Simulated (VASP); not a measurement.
**SiC20: single point with LDA**

System: SiC20, a slab with vacuum.

```xyz
21
Lattice="4.8886 0.0000 0.0000 0.0000 6.7321 0.0000 0.0000 0.0000 19.8779" Properties=species:S:1:pos:R:3 pbc="T T T"
C     0.9159    5.0490    4.0000
C     3.3602    5.0490    4.0000
C     1.5265    1.6831    4.3528
C     3.9709    1.6831    4.3528
C     0.3043    1.6831    5.0587
C     2.7486    1.6831    5.0587
C     0.9150    5.0490    5.4115
C     3.3593    5.0490    5.4115
C     2.1371    5.0490    6.1174
C     4.5814    5.0490    6.1174
C     0.1600    1.7460    6.4961
C     2.6043    1.7460    6.4961
C     1.3583    1.9393    7.1844
C     3.8026    1.9393    7.1844
C     2.2543    4.5843    7.4464
C     4.6986    4.5843    7.4464
C     1.0516    4.0433    7.9315
C     3.4960    4.0433    7.9315
C     1.2018    2.7186    8.3779
C     3.6461    2.7186    8.3779
Si    2.4239    2.7186    9.8279
```

```json
{
  "Program": "VASP 6.6.1",
  "Task": "single point",
  "Functional": "LDA",
  "Potentials or basis": "VASP PAW LDA potentials, release 64 (C, Si)",
  "Cutoff": "520 eV",
  "k mesh": "6 × 4 × 1",
  "Occupations": "gaussian, width 0.1 eV",
  "Spin": "no spin polarisation",
  "Dipole correction": "yes",
  "Further INCAR settings": "LREAL = Auto; ALGO = Normal; EDIFF = 1e-07; NBANDS = 58"
}
```

The largest force is 3.474 eV/Å and the band gap on the k mesh is zero (bands 42 and 43 overlap by 0.15 eV).

Forces on the atoms (eV/Å):
```
C    0.116 -0.069  1.288
C    0.076 -0.021  1.200
C    0.055  0.028  2.013
C   -0.212  0.086  2.009
C   -1.190 -0.502 -2.487
C   -1.229 -0.564 -2.080
C    0.118  1.098 -2.021
C    0.091  1.060 -1.945
C    1.087 -0.385  0.460
C    1.065 -0.405  0.394
C    0.094  0.436  0.243
C    0.197  0.116  0.405
C   -0.270 -0.465 -1.350
C    0.432 -0.400 -1.340
C   -0.209 -0.265 -0.328
C    0.123 -0.218 -0.319
C   -0.922  1.815 -1.105
C    0.163  2.014 -0.663
C   -0.600 -0.886  2.839
C    0.703 -1.983  2.764
Si   0.313 -0.489  0.024
```

Levels at points of the mesh, in eV from the Fermi level:
| k point | band 40 | band 41 | band 42 | band 43 | band 44 | band 45 |
| --- | --- | --- | --- | --- | --- | --- |
| (0.00, 0.00, 0.00) | -0.69 | -0.55 | -0.17 | -0.02 | 0.38 | 0.65 |
| (0.50, 0.00, 0.00) | -0.67 | -0.14 | 0.10 | 0.19 | 0.57 | 0.88 |
| (0.00, 0.50, 0.00) | -0.77 | -0.51 | -0.36 | -0.05 | 0.48 | 0.53 |
| (0.50, 0.50, 0.00) | -0.65 | -0.11 | 0.03 | 0.28 | 0.70 | 0.90 |

Wall time 17 min on 1 thread of AMD EPYC 7R13, on a shared host, peak memory 0.64 GiB.
